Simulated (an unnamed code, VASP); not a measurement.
**Two plane-wave programs on Ga**

```xyz
4
Lattice="2.2476 -3.7916 0.0000 2.2476 3.7916 0.0000 0.0000 0.0000 4.4833" Properties=species:S:1:pos:R:3 pbc="T T T"
Ga    2.2476   -1.1839    1.8644
Ga    2.2476   -2.6077    4.1060
Ga    2.2476    1.1839    2.6189
Ga    2.2476    2.6077    0.3772
```

Alike in both runs: functional PBEsol; k mesh 12 × 12 × 10; occupations fermi-dirac, width 0.15 eV; no spin polarisation.

The unnamed code relaxed the structure, and its values are those at the end. VASP's run is a single point on that final structure, the one shown.

|  | VASP | unnamed code |
| --- | --- | --- |
| version | VASP 6.6.1 | unnamed code |
| potentials or method | VASP PAW PBE potentials, release 64 (Ga_d) | scalar-relativistic, plane waves, PAW |
| plane-wave cutoff (eV) | 520 | 420 |
| valence electrons in the cell | 52 | 52 |

```csv
,VASP,unnamed code,unnamed code less VASP
gap on the k mesh at the Fermi level (eV),none,none,-
pressure (GPa),0.0,0.0,-0.02
```

VASP's potentials were made for PBE, not for PBEsol, and the unnamed code warns of the same on its side. A gap of «none» marks a metal or a gap that the smearing closes.

Cost of the runs:

- unnamed code: 27 s of wall time on 4 threads of an Intel Xeon 6975P-C (Granite Rapids), started by `dft run input.yaml --threads 4 --pin off --max-ram 10240MiB --backend cpu --events-out ev --progress --plain --runs-dir out`.

Each run was timed once on a shared host, so it is rough. The unnamed code's time covers its whole relaxation, of 6 steps. The unnamed code was a development build. These times show the scale of the cost.
